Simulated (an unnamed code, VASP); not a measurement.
## One calculation of GaN, two programs

Contents of INCAR:

```
  ALGO = Normal
  EDIFF = 1E-6
  ENCUT = 520
  GGA = PS
  GGA_COMPAT = F
  ISIF = 2
  ISMEAR = 0
  LASPH = T
  LCHARG = F
  LORBIT = 11
  LORBMOM = T
  LREAL = F
  LSORBIT = T
  LWAVE = F
  MAGMOM = 0 0 0 0 0 0 0 0 0 0 0 0
  NBANDS = 50
  NELM = 150
  PREC = Accurate
  SIGMA = 0.01
```

Contents of KPOINTS:

```
k-points
0
Gamma
  8 8 4
```

The input POSCAR:

```
GaN
1.0
    3.1461869902      0.0000000000      0.0000000000
   -1.5730934951      2.7246778586      0.0000000000
    0.0000000000      0.0000000000      5.1264426238
Ga N
2 2
Direct
    0.3333333333      0.6666666667     -0.0007462060
    0.6666666667      0.3333333333      0.4992537940
    0.3333333333      0.6666666667      0.3757462060
    0.6666666667      0.3333333333      0.8757462060
```

Input for the unnamed code:

```yaml
crystal:
  lattice:
    - [3.14618699019, 0.0, 0.0]
    - [-1.57309349509, 2.72467785856, 0.0]
    - [0.0, 0.0, 5.12644262382]
  atoms:
    - { symbol: Ga, position: [0.333333333333, 0.666666666667, -0.00074620601] }
    - { symbol: Ga, position: [0.666666666667, 0.333333333333, 0.49925379399] }
    - { symbol: "N", position: [0.333333333333, 0.666666666667, 0.37574620601] }
    - { symbol: "N", position: [0.666666666667, 0.333333333333, 0.87574620601] }
kpoints:
  mp_grid: { grid: [8, 8, 4] }
scf:
  occupations: { method: fixed }
  convergence: { dr2_threshold: 1.0e-10 }
hamiltonian:
  xc: pbesol
  pseudopotentials: { kind: all_electron, lapw: { basis_error: 0.0005 } }
magnetization:
  noncollinear: true
  spin_orbit: true
output:
  forces: true
  stress: true
  eigenstates:
    kpoints:
      - [0.0, 0.0, 0.0]
      - [0.0, 0.0, -0.5]
      - [-0.5, 0.0, 0.0]
      - [-0.5, 0.5, 0.0]
      - [0.0, -0.5, 0.0]
      - [-0.5, 0.0, -0.5]
      - [-0.5, 0.5, -0.5]
      - [0.0, -0.5, -0.5]
  eigenvalues: true
```

Alike in both runs: task single point; functional PBEsol; k mesh 8 × 8 × 4; non-collinear spin, spin-orbit coupling.

```csv
,VASP,unnamed code
version,VASP 6.6.1,unnamed code
potentials or method,"VASP PAW PBE potentials, release 64 (Ga_d, N), cutoff 520 eV",all-electron LAPW
occupations,"gaussian, width 0.01 eV",fixed
```

|  | VASP | unnamed code | unnamed code less VASP |
| --- | --- | --- | --- |
| pressure (GPa) | 6.7 | 7.0 | +0.22 |

VASP's potentials were made for PBE, not for PBEsol. The unnamed code ran all-electron here, and VASP with PAW potentials.

How long it took:

|  | unnamed code | VASP |
| --- | --- | --- |
| wall time | 150 s | not given |
| run on | 2 threads | 1 core |
| processor | Arm Neoverse V1 | Intel Xeon 8259CL |
| launch command | `dft run input.yaml --threads 2 --pin off --max-ram 5120MiB --backend cpu --events-out ev --progress --plain --runs-dir out` | `mpirun -np 1 vasp_ncl > vasp.out` |

Each run was timed once on a host shared with other jobs, which can slow it. A run may also have computed things that aren't shown. The unnamed code was a development build.
